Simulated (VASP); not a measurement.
# ZrTeSe in VASP: single point with HSE06

Aim: the single point of ZrTeSe with HSE06.

All numbers are computed with VASP 6.6.1; they aren't measurements. Logs are shortened: lines on timing, memory, paths and dates and some standing lists are left out, and cuts for length are marked.

**1. The cell of the first run**

The cell holds a slab with vacuum, 3 atoms: a = 3.911 Å, b = 3.911 Å, c = 31.086 Å, α = 90.00°, β = 90.00°, γ = 120.00°.

**2. Single point, HSE06**

File POSCAR:

```
ZrTeSe
1.0
    3.9107530907      0.0000000000      0.0000000000
   -1.9553765453      3.3868115245      0.0000000000
    0.0000000000      0.0000000000     31.0863133048
Zr Se Te
1 1 1
Direct
    0.0000000000      0.0000000000      0.2935835228
    0.3333333333      0.6666666667      0.3403880003
    0.6666666667      0.3333333333      0.2345779166
```

File INCAR.step1:

```
SYSTEM = ZrTeSe
PREC = Accurate
ENCUT = 520
EDIFF = 1E-5
ISMEAR = -1
SIGMA = 0.02
LREAL = .False.
LASPH = .True.
NELM = 80
ALGO = Normal
ISIF = 2
LWAVE = .True.
LCHARG = .False.
LDIPOL = .True.
IDIPOL = 3
DIPOL = 0.5 0.5 0.290
GGA = PE
NBANDS = 19
```

File INCAR.step2:

```
SYSTEM = ZrTeSe
PREC = Accurate
ENCUT = 520
EDIFF = 1E-7
ISMEAR = -1
SIGMA = 0.02
LREAL = .False.
LASPH = .True.
NELM = 80
ALGO = Normal
ISIF = 2
LWAVE = .False.
LCHARG = .False.
LDIPOL = .True.
IDIPOL = 3
DIPOL = 0.5 0.5 0.290
GGA = PE
LHFCALC = .True.
HFSCREEN = 0.2079
PRECFOCK = Normal
ISTART = 1
NBANDS = 19
```

File KPOINTS:

```
regular mesh
0
Gamma
  6 6 1
  0 0 0
```

Potentials or basis: VASP PAW PBE potentials, release 64 (Zr_sv, Se, Te).

The run is started by

```console
cat potpaw_PBE.64/Zr_sv/POTCAR potpaw_PBE.64/Se/POTCAR potpaw_PBE.64/Te/POTCAR > POTCAR
cp INCAR.step1 INCAR
mpirun -np 1 vasp_std > vasp.out
cp INCAR.step2 INCAR
mpirun -np 1 vasp_std > vasp.out
```

OUTCAR:

```text
SYSTEM = ZrTeSe
   PREC = Accurate
   ENCUT = 520
   EDIFF = 1E-7
   ISMEAR = -1
   LREAL = .False.
   LASPH = .True.
   NELM = 80
   ISIF = 2
   GGA = PE
   LHFCALC = .True.
   HFSCREEN = 0.2079
   PRECFOCK = Normal
   ISTART = 1

 ion  position               nearest neighbor table
   1  0.000  0.000  0.294-   2 2.69   2 2.69   2 2.69   3 2.91   3 2.91   3 2.91
   2  0.333  0.667  0.340-   1 2.69   1 2.69   1 2.69
   3  0.667  0.333  0.235-   1 2.91   1 2.91   1 2.91

  LATTYP: Found a hexagonal cell.
 ALAT       =     3.9107530907
 C/A-ratio  =     7.9489327462

  Lattice vectors:

 A1 = (   3.9107530907,   0.0000000000,   0.0000000000)
 A2 = (  -1.9553765453,   3.3868115245,   0.0000000000)
 A3 = (   0.0000000000,   0.0000000000,  31.0863133048)

Analysis of symmetry for initial positions (statically):
=====================================================================
 Subroutine PRICEL returns:
 Original cell was already a primitive cell.

 Routine SETGRP: Setting up the symmetry group for a
 hexagonal supercell.

 Subroutine GETGRP returns: Found  6 space group operations
 (whereof  6 operations were pure point group operations)
 out of a pool of 24 trial point group operations.

The static configuration has the point symmetry C_3v.

Analysis of symmetry for dynamics (positions and initial velocities):
=====================================================================
 Subroutine PRICEL returns:
 Original cell was already a primitive cell.

 Routine SETGRP: Setting up the symmetry group for a
 hexagonal supercell.

 Subroutine GETGRP returns: Found  6 space group operations
 (whereof  6 operations were pure point group operations)
 out of a pool of 24 trial point group operations.

The dynamic configuration has the point symmetry C_3v.

 Subroutine INISYM returns: Found  6 space group operations
 (whereof  6 operations are pure point group operations),
 and found     1 'primitive' translations

----------------------------------------------------------------------------------------

                                     Primitive cell

  volume of cell :     411.7377

  direct lattice vectors                    reciprocal lattice vectors
     3.910753091  0.000000000  0.000000000     0.255705225  0.147631481  0.000000000
    -1.955376545  3.386811525  0.000000000     0.000000000  0.295262961  0.000000000
     0.000000000  0.000000000 31.086313305     0.000000000  0.000000000  0.032168498

  length of vectors
[... 79 lines left out ...]
   EMIN   =  10.00;   EMAX   =-10.00  energy-range for DOS
   EFERMI =   0.00;   METHOD = LEGACY
   ISMEAR =    -1;   SIGMA  =   0.02  broadening in eV -4-tet -1-fermi 0-gaus
   EFERMI_NEDOS =   21; number of points for ismear=-14 and -15
   IALGO  =     38    algorithm
   IMIX   =      1    mixing-type and parameters
     AMIX     =   0.40;   BMIX     =  1.00
     AMIX_MAG =   1.60;   BMIX_MAG =  1.00
  volume/ion in A,a.u.               =     137.25       926.18
  Fermi-wavevector in a.u.,A,eV,Ry     =   0.634753  1.199510  5.481949  0.402912
  Thomas-Fermi vector in A             =   1.698855
   LORBIT       =      0    0 simple, 1 ext, 2 COOP (PROOUT), +10 PAW based schemes
   GGA     = PE    functional components
   LHFCALC =     T    Hartree Fock is set to
   PRECFOCK=normal    Normal, Fast or Accurate (Low or Medium for compatibility)
   ENCUT4O =  -1.0   cutoff for four orbital integrals eV
   NKREDX  =     1    reduce k-point grid by
   NKREDY  =     1    reduce k-point grid by
   NKREDZ  =     1    reduce k-point grid by
   AEXX    =    0.2500 exact exchange contribution
   HFSCREEN=    0.2079 screening length (either q_TF or 0.3 A-1)
   HFSCREENC=   0.2079 screening length for correlation (either q_TF or 0.3 A-1)
   ENCUTFOCK=  -1.0 apply spherical cutoff to Coloumb kernel
   IVDW    =     0    specifies the selected vdW correction
   LEPSILON=     F    determine dielectric tensor
   LRPA    =     F    only Hartree local field effects (RPA)
 non-spin polarized calculation
  energy-cutoff  :      520.00
  volume of cell :      411.74
 maximum number of plane-waves:     11161
 NGX is ok and might be reduce to    30
  NGX = 24; NGY = 24; NGZ =180

 number of electron      23.9999999 magnetization

 dipolmoment           0.000000      0.000000      0.001388 electrons x Angstroem

 Free energy of the ion-electron system (eV)
  ---------------------------------------------------
  ext. energy  EPLUGINS =         0.00000000
  ---------------------------------------------------
  free energy    TOTEN  =       -22.11279694 eV

  energy without entropy =      -22.11279629  energy(sigma->0) =      -22.11279661

 E-fermi :  -2.7926     XC(G=0):  -1.9128

 val. band max:       -3.0197707125   @ k =   0.0000   0.0000   0.0000
 cond. band min:      -2.5574008450   @ k =   0.5000  -0.0000   0.0000
 fundamental gap:      0.4623698675
 Fermi energy:        -2.7926482597

 k-point     1 :       0.0000    0.0000    0.0000
  band No.  band energies     occupation
      1     -56.6915      2.00000
      2     -33.3203      2.00000
      3     -33.2339      2.00000
      4     -33.2339      2.00000
      5     -17.6929      2.00000
      6     -15.3313      2.00000
[... 131 lines left out ...]
      6     -14.3130      2.00000
[... 11 lines left out ...]
     18       3.4809      0.00000
     19       4.4340      0.00000

------------------------ aborting loop because EDIFF is reached ----------------------------------------

 vacuum level on the upper side and lower side of the slab       (xc-potential included)         0.011        -0.007

  FORCE on cell =-STRESS in cart. coord.  units (eV):
  Direction    XX          YY          ZZ          XY          YZ          ZX
  --------------------------------------------------------------------------------------
  -------------------------------------------------------------------------------------
  Total       -0.0838757     -0.0838757     -0.0776099     -0.0000000      0.0000000      0.0000000
  in kB       -0.3263818     -0.3263818     -0.3020001     -0.0000000      0.0000000      0.0000000
  external PRESSURE =      -0.3182546 kB  Pullay stress =       0.0000000 kB

 VOLUME and BASIS-vectors are now :
 -----------------------------------------------------------------------------
  energy-cutoff  :      520.00
  volume of cell :      411.74
      direct lattice vectors                 reciprocal lattice vectors
     3.910753091  0.000000000  0.000000000     0.255705225  0.147631481  0.000000000
    -1.955376545  3.386811525  0.000000000     0.000000000  0.295262961  0.000000000
     0.000000000  0.000000000 31.086313305     0.000000000  0.000000000  0.032168498

 POSITION                                       TOTAL-FORCE (eV/Angst)
 -----------------------------------------------------------------------------------
      0.00000      0.00000      9.12643         0.000000      0.000000      0.000566
     -0.00000      2.25787     10.58141        -0.000000      0.000000     -0.015610
      1.95538      1.12894      7.29216         0.000000      0.000000      0.015044
 -----------------------------------------------------------------------------------
    total drift:                                0.000000     -0.000000     -0.000281

  FREE ENERGIE OF THE ION-ELECTRON SYSTEM (eV)
  ---------------------------------------------------
  free  energy   TOTEN  =       -22.1127969405 eV

  energy  without entropy=      -22.1127962874  energy(sigma->0) =      -22.11279661

 vacuum level on the upper side and lower side of the slab         2.186         2.168
```

OSZICAR.step1:

```text
N       E                     dE             d eps       ncg     rms          rms(c)
DAV:   1     0.151334598191E+03    0.15133E+03   -0.92146E+03   338   0.872E+02
DAV:   2    -0.153738831652E+01   -0.15287E+03   -0.14987E+03   370   0.188E+02
DAV:   3    -0.193278506800E+02   -0.17790E+02   -0.17741E+02   481   0.598E+01
[... 12 lines left out ...]
DAV:  16    -0.184890324816E+02   -0.14028E-03   -0.19996E-05   317   0.185E-02    0.502E-03
DAV:  17    -0.184890947880E+02   -0.62306E-04   -0.17577E-06   269   0.634E-03    0.231E-03
DAV:  18    -0.184891374538E+02   -0.42666E-04   -0.14696E-06   274   0.449E-03    0.241E-03
DAV:  19    -0.184891529885E+02   -0.15535E-04   -0.44805E-07   251   0.268E-03    0.819E-04
DAV:  20    -0.184891595532E+02   -0.65647E-05   -0.41779E-07   250   0.170E-03
   1 F= -.18489160E+02 E0= -.18487309E+02  d E =-.370170E-02
```

Run time: 2 h. Hardware: 1 thread of Oxide Virtual Turin-like, shared host; peak memory 0.72 GiB.

What came out:

```
Free energy            : -22.1128 eV
Largest force          : 0.016 eV/Å
Band gap on the k mesh : 0.46 eV (least direct gap 1.04 eV)
```

Forces in eV/Å, atoms in the order of the input:
```
Zr   0.000  0.000  0.001
Se   0.000  0.000 -0.016
Te   0.000  0.000  0.015
```

Levels at points of the mesh, in eV from the valence-band top:
```csv
k point,band 8,band 9,band 10,band 11,band 12,band 13,band 14,band 15,band 16,band 17
"(0.00, 0.00, 0.00)",-3.47,-3.47,-1.80,0.00,0.00,1.04,1.04,1.76,4.28,4.59
"(0.50, 0.00, 0.00)",-4.19,-3.41,-3.29,-2.19,-1.42,0.46,2.59,2.92,4.68,4.71
```

Caveat: the PAW data sets were made with another functional, which shifts forces and pressure a little; spin-orbit coupling is left out, which moves the levels of the heavy elements.
